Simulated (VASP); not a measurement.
# InPd (Pm-3m) in VASP: settings compared

Aim: see how the results for InPd move with the level of theory and the settings. Levels: LDA, rSCAN. Tasks: elastic constants, single point.

Everything below comes from runs of VASP 6.6.1. Logs are shortened: lines on timing, memory, paths and dates and some standing lists are left out, and cuts for length are marked.

**1. The cell of the first run**

Symmetry: Pm-3m, No. 221, cubic system. Conventional cell: a = 3.272 Å, b = 3.272 Å, c = 3.272 Å, α = 90.00°, β = 90.00°, γ = 90.00°. Within 3.7 Å of In (site symmetry m-3m) lie 8 Pd at 2.83 Å and 6 In at 3.27 Å. Within 3.7 Å of Pd (site symmetry m-3m) lie 8 In at 2.83 Å and 6 Pd at 3.27 Å.

**2. Elastic constants, LDA**

Input file INCAR:

```
SYSTEM = InPd
PREC = Accurate ; ENCUT = 600
EDIFF = 1E-8 ; ISMEAR = -1
SIGMA = 0.05 ; LREAL = .FALSE.
LASPH = .TRUE. ; NELM = 80
ALGO = Normal ; ISIF = 3
LWAVE = .FALSE. ; LCHARG = .FALSE.
GGA = CA ; IBRION = 6
NFREE = 2 ; POTIM = 0.015
NSW = 1
```

Input file KPOINTS:

```
Automatic mesh
0
G
  6 6 6
  0 0 0
```

Input file POSCAR:

```
InPd
1.0
    3.2718847800      0.0000000000      0.0000000000
    0.0000000000      3.2718847800      0.0000000000
    0.0000000000      0.0000000000      3.2718847800
In Pd
1 1
Direct
    0.0000000000      0.0000000000      0.0000000000
    0.5000000000      0.5000000000      0.5000000000
```

Potentials or basis: VASP PAW LDA potentials, release 64 (In_d, Pd).

On the command line:

```console
$ cat potpaw_LDA.64/In_d/POTCAR potpaw_LDA.64/Pd/POTCAR > POTCAR
$ mpirun -np 1 vasp_std > vasp.out
```

OUTCAR:

```text
SYSTEM = InPd
   PREC = Accurate
   ENCUT = 600
   EDIFF = 1E-8
   ISMEAR = -1
   LREAL = .FALSE.
   LASPH = .TRUE.
   NELM = 80
   ISIF = 3
   GGA = CA
   IBRION = 6
   NFREE = 2
   POTIM = 0.015
   NSW = 1

 ion  position               nearest neighbor table
   1  0.000  0.000  0.000-   2 2.83   2 2.83   2 2.83   2 2.83   2 2.83   2 2.83   2 2.83   2 2.83

   2  0.500  0.500  0.500-   1 2.83   1 2.83   1 2.83   1 2.83   1 2.83   1 2.83   1 2.83   1 2.83

  LATTYP: Found a simple cubic cell.
 ALAT       =     3.2718847800

  Lattice vectors:

 A1 = (   3.2718847800,   0.0000000000,   0.0000000000)
 A2 = (   0.0000000000,   3.2718847800,   0.0000000000)
 A3 = (   0.0000000000,   0.0000000000,   3.2718847800)

Analysis of symmetry for initial positions (statically):
=====================================================================
 Subroutine PRICEL returns:
 Original cell was already a primitive cell.

 Routine SETGRP: Setting up the symmetry group for a
 simple cubic supercell.

 Subroutine GETGRP returns: Found 48 space group operations
 (whereof 48 operations were pure point group operations)
 out of a pool of 48 trial point group operations.

The static configuration has the point symmetry O_h .

Analysis of symmetry for dynamics (positions and initial velocities):
=====================================================================
 Subroutine PRICEL returns:
 Original cell was already a primitive cell.

 Routine SETGRP: Setting up the symmetry group for a
 simple cubic supercell.

 Subroutine GETGRP returns: Found 48 space group operations
 (whereof 48 operations were pure point group operations)
 out of a pool of 48 trial point group operations.

The dynamic configuration has the point symmetry O_h .

 Subroutine INISYM returns: Found 48 space group operations
 (whereof 48 operations are pure point group operations),
 and found     1 'primitive' translations

----------------------------------------------------------------------------------------

                                     Primitive cell

  volume of cell :      35.0263

  direct lattice vectors                    reciprocal lattice vectors
     3.271884780  0.000000000  0.000000000     0.305634234  0.000000000  0.000000000
     0.000000000  3.271884780  0.000000000     0.000000000  0.305634234  0.000000000
     0.000000000  0.000000000  3.271884780     0.000000000  0.000000000  0.305634234

  length of vectors
     3.271884780  3.271884780  3.271884780     0.305634234  0.305634234  0.305634234

  position of ions in fractional coordinates (direct lattice)
     0.000000000  0.000000000  0.000000000
     0.500000000  0.500000000  0.500000000

  ion indices of the primitive-cell ions
   primitive index   ion index
                 1           1
                 2           2

----------------------------------------------------------------------------------------

 KPOINTS: Automatic mesh

Automatic generation of k-mesh.
 Grid dimensions read from file:
 generate k-points for:    6    6    6

 Generating k-lattice:

  Cartesian coordinates                     Fractional coordinates (reciprocal lattice)
     0.050939039  0.000000000  0.000000000     0.166666667  0.000000000  0.000000000
     0.000000000  0.050939039  0.000000000     0.000000000  0.166666667  0.000000000
     0.000000000  0.000000000  0.050939039     0.000000000  0.000000000  0.166666667

  Length of vectors
[... 106 lines left out ...]
  -------------------------------------------------------------------------------------
  Total       -1.3921637     -1.3921637     -1.3921637     -0.0000000      0.0000000      0.0000000
  in kB      -63.6805614    -63.6805614    -63.6805614     -0.0000000      0.0000000      0.0000000
  external PRESSURE =     -63.6805614 kB  Pullay stress =       0.0000000 kB
[... 89 lines left out ...]
  FREE ENERGIE OF THE ION-ELECTRON SYSTEM (eV)
  ---------------------------------------------------
  free  energy   TOTEN  =       -10.7581473690 eV

  energy  without entropy=      -10.7514201119  energy(sigma->0) =      -10.75478374

[... ionic steps 4 to 14 ...]

--------------------------------------- Ionic step       15  -------------------------------------------

 number of electron      23.0000007 magnetization

------------------------ aborting loop because EDIFF is reached ----------------------------------------
[... 67 lines left out ...]
--------------------------------------- Ionic step       17  -------------------------------------------

 number of electron      23.0000008 magnetization

 Free energy of the ion-electron system (eV)
  ---------------------------------------------------
  ext. energy  EPLUGINS =         0.00000000
  ---------------------------------------------------
  free energy    TOTEN  =       -10.74082929 eV

  energy without entropy =      -10.73499888  energy(sigma->0) =      -10.73791409

 E-fermi :  10.2457     XC(G=0): -12.5387

 val. band max:       10.1401827555   @ k =   0.0000   0.3333   0.3333
 cond. band min:      10.3575605912   @ k =   0.3333   0.5000   0.3333
 fundamental gap:      0.2173778357
 Fermi energy:        10.2457482562

 k-point     1 :       0.0000    0.0000    0.0000
  band No.  band energies     occupation
      1      -4.6181      2.00000
      2      -4.6181      2.00000
      3      -4.2056      2.00000
      4      -4.2056      2.00000
      5      -4.2056      2.00000
      6       0.1212      2.00000
      7       6.3944      2.00000
      8       6.3946      2.00000
      9       7.9259      2.00000
     10       7.9259      2.00000
     11       7.9259      2.00000
     12      14.3693      0.00000
     13      14.3693      0.00000
     14      14.3704      0.00000
[... 401 lines left out ...]
      2      -4.4730      2.00000
      3      -4.2711      2.00000
      4      -4.2409      2.00000
      5      -4.2168      2.00000
      6       0.9918      2.00000
      7       6.4183      2.00000
      8       6.5367      2.00000
      9       7.3166      2.00000
     10       7.5249      2.00000
     11       7.8131      2.00000
     12      12.6779      0.00000
     13      12.9051      0.00000
     14      15.9261      0.00000
     15      20.3982      0.00000

 [... further k-points ...]

------------------------ aborting loop because EDIFF is reached ----------------------------------------

  FORCE on cell =-STRESS in cart. coord.  units (eV):
  Direction    XX          YY          ZZ          XY          YZ          ZX
  --------------------------------------------------------------------------------------
  -------------------------------------------------------------------------------------
  Total       -1.3900402     -1.3888001     -1.3888001      0.0000000      0.0000000      0.0000000
  in kB      -63.5834285    -63.5267048    -63.5267048      0.0000000      0.0000000      0.0000000
  external PRESSURE =     -63.5456127 kB  Pullay stress =       0.0000000 kB
[... 17 lines left out ...]
  FREE ENERGIE OF THE ION-ELECTRON SYSTEM (eV)
  ---------------------------------------------------
  free  energy   TOTEN  =       -10.7408292917 eV

  energy  without entropy=      -10.7349988822  energy(sigma->0) =      -10.73791409

 INTERNAL STRAIN TENSORS FROM STRAINED CELLS
 ============================================

 INTERNAL STRAIN TENSOR FOR ION    1 for displacements in x,y,z  (eV/Angst):
          X           Y           Z          XY          YZ          ZX
  --------------------------------------------------------------------------------
  x     0.00000     0.00000     0.00000     0.00000     0.00000     0.00000
  y     0.00000     0.00000     0.00000     0.00000     0.00000     0.00000
  z     0.00000     0.00000     0.00000     0.00000     0.00000     0.00000

 INTERNAL STRAIN TENSORS FROM DISPLACED ATOMS
 ============================================

 INTERNAL STRAIN TENSOR FOR ION    1 for displacements in x,y,z  (eV/Angst):
          X           Y           Z          XY          YZ          ZX
  --------------------------------------------------------------------------------
  x     0.00000     0.00000     0.00000     0.00000     0.00000     0.00000
  y     0.00000     0.00000     0.00000     0.00000     0.00000     0.00000
  z     0.00000     0.00000     0.00000     0.00000     0.00000     0.00000

 INTERNAL STRAIN TENSOR FOR ION    2 for displacements in x,y,z  (eV/Angst):
          X           Y           Z          XY          YZ          ZX
  --------------------------------------------------------------------------------
  x     0.00000     0.00000     0.00000     0.00000     0.00000     0.00000
  y     0.00000     0.00000     0.00000     0.00000     0.00000     0.00000
  z     0.00000     0.00000     0.00000     0.00000     0.00000     0.00000

 Eigenvectors and eigenvalues of the dynamical matrix
 ----------------------------------------------------

   1 f  =    3.885224 THz    24.411579 2PiTHz  129.597107 cm-1    16.067986 meV
             X         Y         Z           dx          dy          dz
      0.000000  0.000000  0.000000     0.000000   -0.694159   -0.000000
      1.635942  1.635942  1.635942    -0.000000    0.719822    0.000000
[... 21 lines left out ...]
   6 f/i=    0.003268 THz     0.020536 2PiTHz    0.109024 cm-1     0.013517 meV
             X         Y         Z           dx          dy          dz
      0.000000  0.000000  0.000000     0.000000    0.000000    0.719822
      1.635942  1.635942  1.635942     0.000000    0.000000    0.694159

--------------------------------------------------------------------------------------------------------

 ELASTIC MODULI CONTR FROM IONIC RELAXATION (kBar)
 Direction    XX          YY          ZZ          XY          YZ          ZX
 --------------------------------------------------------------------------------
 XX           0.0000      0.0000      0.0000      0.0000      0.0000      0.0000
 YY           0.0000      0.0000      0.0000      0.0000      0.0000      0.0000
 ZZ           0.0000      0.0000      0.0000      0.0000      0.0000      0.0000
 XY           0.0000      0.0000      0.0000      0.0000      0.0000      0.0000
 YZ           0.0000      0.0000      0.0000      0.0000      0.0000      0.0000
 ZX           0.0000      0.0000      0.0000      0.0000      0.0000      0.0000
 --------------------------------------------------------------------------------

 TOTAL ELASTIC MODULI (kBar)
 Direction    XX          YY          ZZ          XY          YZ          ZX
 --------------------------------------------------------------------------------
 XX        1511.2588   1085.8705   1085.8705     -0.0000     -0.0000      0.0000
 YY        1085.8705   1511.2588   1085.8705     -0.0000     -0.0000      0.0000
 ZZ        1085.8705   1085.8705   1511.2588     -0.0000     -0.0000     -0.0000
 XY          -0.0000     -0.0000     -0.0000    246.8636      0.0000      0.0000
 YZ          -0.0000     -0.0000     -0.0000      0.0000    246.8636      0.0000
 ZX           0.0000      0.0000     -0.0000      0.0000      0.0000    246.8636
 --------------------------------------------------------------------------------
```

It took 9.4 min on 1 thread of Intel Xeon 8259CL, shared host; peak memory 0.22 GiB.

Results:

* Elastic constants C11, C12, C44: 145, 102, 25 GPa
* Voigt bulk modulus: 116 GPa
* Highest phonon frequency at Γ: 130 cm⁻¹

Phonon frequencies in cm⁻¹ (negative: imaginary):
```
              q point        frequencies
(0.000, 0.000, 0.000)  0 0 0 130 130 130
```

Elastic tensor in Voigt notation (GPa, in the Cartesian axes of the cell as first typed):
```
145 102 102   0   0   0
102 145 102   0   0   0
102 102 145   0   0   0
  0   0   0  25   0   0
  0   0   0   0  25   0
  0   0   0   0   0  25
```

Clamped-ion elastic tensor (GPa):
```
145 102 102   0   0   0
102 145 102   0   0   0
102 102 145   0   0   0
  0   0   0  25   0   0
  0   0   0   0  25   0
  0   0   0   0   0  25
```

Note on the elastic constants: the cell is under a tension of 6.4 GPa (a pressure of −6.4 GPa), the mean of the first three numbers on OUTCAR's first "in kB" line. With IBRION = 6, VASP's tables follow a convention in which the nine constants of the upper-left block (C11, C12, …, C33) lack the cell's pressure, while stability, moduli and sound speeds follow from the slopes of stress against strain, which include it. So 6.4 GPa was taken from those nine, and the others, such as C44, are unchanged. That makes C11 145 GPa in place of 151, and the Voigt bulk modulus 116 GPa in place of 123. The table in the OUTCAR excerpt is as VASP printed it.

Caveat: the cell is under stress, which shifts elastic constants; spin-orbit coupling is left out, which moves the levels of the heavy elements.

**3. Single point, rSCAN**

Input file INCAR:

```
SYSTEM = InPd
METAGGA = RSCAN
ISMEAR = -5
LWAVE = .False.
LCHARG = .False.
NBANDS = 28
PREC = Accurate
LASPH = .True.
LREAL = .False.
ALGO = Normal
EDIFF = 1E-6
NELM = 120
GGA_COMPAT = .False.
ENCUT = 500
LMIXTAU = .True.
LMAXMIX = 4
NEDOS = 4001
LORBIT = 11
```

Input file KPOINTS:

```
Automatic mesh
0
Gamma
  25 25 25
  0 0 0
```

POSCAR is that of step 2.

Potentials or basis: VASP PAW PBE potentials, release 64 (In_d, Pd).

On the command line:

```console
$ cat potpaw_PBE.64/In_d/POTCAR potpaw_PBE.64/Pd/POTCAR > POTCAR
$ mpirun -np 1 vasp_std > vasp.out
```

OUTCAR:

```text
SYSTEM = InPd
   METAGGA = RSCAN
   ISMEAR = -5
   PREC = Accurate
   LASPH = .True.
   LREAL = .False.
   EDIFF = 1E-6
   NELM = 120
   ENCUT = 500
   LORBIT = 11

 ion  position               nearest neighbor table
   1  0.000  0.000  0.000-   2 2.83   2 2.83   2 2.83   2 2.83   2 2.83   2 2.83   2 2.83   2 2.83

   2  0.500  0.500  0.500-   1 2.83   1 2.83   1 2.83   1 2.83   1 2.83   1 2.83   1 2.83   1 2.83

  LATTYP: Found a simple cubic cell.
 ALAT       =     3.2718847800

  Lattice vectors:

 A1 = (   3.2718847800,   0.0000000000,   0.0000000000)
 A2 = (   0.0000000000,   3.2718847800,   0.0000000000)
 A3 = (   0.0000000000,   0.0000000000,   3.2718847800)

Analysis of symmetry for initial positions (statically):
=====================================================================
 Subroutine PRICEL returns:
 Original cell was already a primitive cell.

 Routine SETGRP: Setting up the symmetry group for a
 simple cubic supercell.

 Subroutine GETGRP returns: Found 48 space group operations
 (whereof 48 operations were pure point group operations)
 out of a pool of 48 trial point group operations.

The static configuration has the point symmetry O_h .

Analysis of symmetry for dynamics (positions and initial velocities):
=====================================================================
 Subroutine PRICEL returns:
 Original cell was already a primitive cell.

 Routine SETGRP: Setting up the symmetry group for a
 simple cubic supercell.

 Subroutine GETGRP returns: Found 48 space group operations
 (whereof 48 operations were pure point group operations)
 out of a pool of 48 trial point group operations.

The dynamic configuration has the point symmetry O_h .

 Subroutine INISYM returns: Found 48 space group operations
 (whereof 48 operations are pure point group operations),
 and found     1 'primitive' translations

----------------------------------------------------------------------------------------

                                     Primitive cell
[... 123 lines left out ...]
   IVDW    =     0    specifies the selected vdW correction
   LEPSILON=     F    determine dielectric tensor
   LRPA    =     F    only Hartree local field effects (RPA)

   CSHIFT  =0.1000    complex shift for real part using Kramers Kronig

   OMEGAMAX=  -1.0    maximum frequency
 non-spin polarized calculation
 Fermi weights with tetrahedron method with Bloechl corrections
  energy-cutoff  :      500.00
  volume of cell :       35.03
 maximum number of plane-waves:       912
 NGX is ok and might be reduce to    24
   NGX = 11   NGY = 11   NGZ = 11

 number of electron      22.9999997 magnetization

 Free energy of the ion-electron system (eV)
  ---------------------------------------------------
  ext. energy  EPLUGINS =         0.00000000
  ---------------------------------------------------
  free energy    TOTEN  =       -81.27272213 eV

  energy without entropy =      -81.27272213  energy(sigma->0) =      -81.27272213

 E-fermi :  10.4256     XC(G=0): -13.2401

 val. band max:       10.4124929226   @ k =   0.4400   0.4000   0.3600
 cond. band min:      10.4216698714   @ k =   0.3200   0.1600   0.0800
 fundamental gap:      0.0091769488
 Fermi energy:        10.4256392082

 k-point     1 :       0.0000    0.0000    0.0000
  band No.  band energies     occupation
      1      -5.2496      2.00000
      2      -5.2496      2.00000
      3      -4.8353      2.00000
      4      -4.8353      2.00000
      5      -4.8353      2.00000
      6      -0.0574      2.00000
[... 613 lines left out ...]
     22      32.4550      0.00000
     23      32.7837      0.00000

 [... further k-points ...]

 [bands above 23 left out]

------------------------ aborting loop because EDIFF is reached ----------------------------------------

  FORCE on cell =-STRESS in cart. coord.  units (eV):
  Direction    XX          YY          ZZ          XY          YZ          ZX
  --------------------------------------------------------------------------------------
  -------------------------------------------------------------------------------------
  Total       -0.0590186     -0.0590186     -0.0590186     -0.0000000      0.0000000      0.0000000
  in kB       -2.6996387     -2.6996387     -2.6996387     -0.0000000      0.0000000      0.0000000
  external PRESSURE =      -2.6996387 kB  Pullay stress =       0.0000000 kB

 VOLUME and BASIS-vectors are now :
 -----------------------------------------------------------------------------
  energy-cutoff  :      500.00
  volume of cell :       35.03
      direct lattice vectors                 reciprocal lattice vectors
     3.271884780  0.000000000  0.000000000     0.305634234  0.000000000  0.000000000
     0.000000000  3.271884780  0.000000000     0.000000000  0.305634234  0.000000000
     0.000000000  0.000000000  3.271884780     0.000000000  0.000000000  0.305634234

 POSITION                                       TOTAL-FORCE (eV/Angst)
 -----------------------------------------------------------------------------------
      0.00000      0.00000      0.00000         0.000000      0.000000      0.000000
      1.63594      1.63594      1.63594         0.000000      0.000000      0.000000
 -----------------------------------------------------------------------------------
    total drift:                                0.000000      0.000000     -0.000000

  FREE ENERGIE OF THE ION-ELECTRON SYSTEM (eV)
  ---------------------------------------------------
  free  energy   TOTEN  =       -81.2727221328 eV

  energy  without entropy=      -81.2727221328  energy(sigma->0) =      -81.27272213

 total charge

# of ion       s       p       d       tot
------------------------------------------
    1        0.803   0.779   9.902  11.484
    2        0.442   0.423   8.660   9.524
--------------------------------------------------
tot          1.245   1.202  18.562  21.008
```

Run time: 13 min. Hardware: 1 thread of Intel Xeon Platinum 8259CL at 2.50GHz (Skylake/Cascade Lake), shared host; peak memory 0.49 GiB.

What came out:

- Free energy: -81.2727 eV
- Pressure: -0.3 GPa
- Valence electrons inside the program's atomic spheres: In 11.48; Pd 9.52
- Density of states at the Fermi level: 0.32 states/eV/atom

Caveat: the PAW data sets were made with another functional, which shifts forces and pressure a little; spin-orbit coupling is left out, which moves the levels of the heavy elements; tetrahedron occupations give inexact forces and stress in metals.
